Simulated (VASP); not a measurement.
Runs of VASP 6.6.1 on Lu. The structure is that of space group Fd-3m (No. 227), or close to it. The cells are those of the table. This isn't the form of Lu at room conditions, which is hcp.

```tsv
task	cell	cutoff (eV)	gap on the mesh (eV)	pressure (GPa)
relaxation of cell and atoms	relaxed from a = 4.766 Å, angles 60.0°, 2 atoms	600	none	0.0
single point	a = 4.036 Å, angles 60.0°, 2 atoms	520	none	(a)
single point	a = 3.791 Å, angles 60.0°, 2 atoms	520	none	44.4
relaxation of cell and atoms	relaxed to 20 GPa from a = 4.766 Å, angles 60.0°, 2 atoms	600	none	19.9
```

Alike in all rows: level r2SCAN; potentials or basis VASP PAW PBE potentials, release 64 (Lu); no spin polarisation; k mesh 6 × 6 × 6; smearing fermi-dirac 0.1 eV.

Question: Fill in the values left out.

Answer: (a) 21.6.

Caveats: the PAW data sets were made with another functional, which shifts forces and pressure a little; spin-orbit coupling is left out, which moves the levels of the heavy elements; the cell stands under pressure (at least some runs); the cell is relaxed towards a set pressure, so the run minimises the enthalpy, not the energy (at least some runs).

A k mesh can miss the band edges, and the runs leave out spin-orbit coupling on Lu.

A gap of «none» marks levels without a gap at the run's occupations.

Wall-clock times with 2 atoms in the input: r2SCAN single point (2 runs), 68 s to 1.9 min each; r2SCAN cell relaxation (2 runs), 24 to 34 min each. They ran on one MPI rank of various AMD EPYC and Intel Xeon processors. Launch command: `mpirun -np 1 vasp_std > vasp.out`. Each time covers all that its run computed. The hosts were shared with other jobs, which can slow a run.
